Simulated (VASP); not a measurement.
Write the native input for VASP 6.6.1 that does the following.

- Task: single point
- Functional: PBEsol
- Potentials or basis: VASP PAW PBE potentials, release 64 (Cs_sv, Pb_d, Sn_d, Br)
- Cutoff: 520 eV
- k mesh: 1 × 1 × 1, shifted
- Occupations: fermi-dirac, width 0.05 eV
- Spin: no spin polarisation
- Dipole correction: no
- Further INCAR settings: LREAL = Auto; ALGO = Normal; EDIFF = 1e-06; NBANDS = 202; ISYM = 0

The structure of Cs2SnPbBr6 lies in POSCAR:

```
Cs2SnPbBr6
1.0
   11.6045370470      0.0000000000      0.0000000000
    0.0000000000     11.6045370470      0.0000000000
    0.0000000000      0.0000000000     11.6045370470
Cs Pb Sn Br
8 4 4 24
Direct
    0.0013710000      0.9966370000      0.0014460000
    0.9992020000      0.0008950000      0.5016200000
    0.0003430000      0.4992630000      0.9994250000
    0.9992480000      0.4996490000      0.5000940000
    0.5000210000      0.0014170000      0.9987970000
    0.4990010000      0.9982620000      0.4993910000
    0.5014430000      0.4992330000      0.0012390000
    0.4987900000      0.5006900000      0.5006680000
    0.2506960000      0.2497820000      0.2497280000
    0.2503690000      0.7503160000      0.7492520000
    0.7503580000      0.2492570000      0.7499090000
    0.7508730000      0.7495880000      0.2501840000
    0.2503730000      0.2502340000      0.7496950000
    0.2509380000      0.7496040000      0.2492150000
    0.7507140000      0.2495650000      0.2500460000
    0.7505640000      0.7493270000      0.7500890000
    0.2515860000      0.2505490000      0.9967150000
    0.2503710000      0.2482440000      0.5021560000
    0.2516620000      0.7488550000      0.0020610000
    0.2504150000      0.7507210000      0.4967060000
    0.7490860000      0.2481780000      0.0026110000
    0.7517840000      0.2511610000      0.4971880000
    0.7495670000      0.7505550000      0.9967580000
    0.7514100000      0.7476540000      0.5021910000
    0.9979370000      0.2513450000      0.2489540000
    0.0032690000      0.2488660000      0.7488580000
    0.0035030000      0.7491350000      0.2470870000
    0.9979460000      0.7515810000      0.7509950000
    0.5034210000      0.2484280000      0.2494050000
    0.4977890000      0.2519590000      0.7500000000
    0.4979890000      0.7508450000      0.2506010000
    0.5034300000      0.7483350000      0.7472330000
    0.2505520000      0.9970820000      0.2486080000
    0.2512880000      0.0024430000      0.7498200000
    0.2511790000      0.5026310000      0.2498490000
    0.2498010000      0.4969470000      0.7485740000
    0.7517720000      0.0022140000      0.2507060000
    0.7498010000      0.9971630000      0.7494290000
    0.7507140000      0.4967450000      0.2489820000
    0.7521670000      0.5027500000      0.7510680000
```

The input as run:

INCAR

```
SYSTEM = Cs2SnPbBr6
PREC = Accurate
ENCUT = 520
EDIFF = 1E-6
ISMEAR = -1
SIGMA = 0.05
LREAL = Auto
LASPH = .True.
NELM = 100
ALGO = Normal
ISIF = 2
LWAVE = .False.
LCHARG = .False.
GGA = PS
NBANDS = 202
ISYM = 0
```

KPOINTS

```
Automatic mesh
0
Gamma
  1 1 1
  0.25 0.25 0.25
```

Potentials or basis: VASP PAW PBE potentials, release 64 (Cs_sv, Pb_d, Sn_d, Br).

Launch:

```bash
$ cat potpaw_PBE.64/Cs_sv/POTCAR potpaw_PBE.64/Pb_d/POTCAR potpaw_PBE.64/Sn_d/POTCAR potpaw_PBE.64/Br/POTCAR > POTCAR
$ mpirun -np 1 vasp_std > vasp.out
```

Results of the run:

```
Pressure               : 0.0 GPa
Largest force          : 0.029 eV/Å
Band gap on the k mesh : 2.59 eV
```

Caveat: the PAW data sets were made with another functional, which shifts forces and pressure a little; spin-orbit coupling is left out, which moves the levels of the heavy elements; a shifted mesh leaves out Γ, where band edges can lie.

Wall time 39 min on 1 thread of Intel(R) Xeon(R) Platinum 8375C CPU @ 2.90GHz (Ice Lake), on a shared host, peak memory 1.8 GiB.
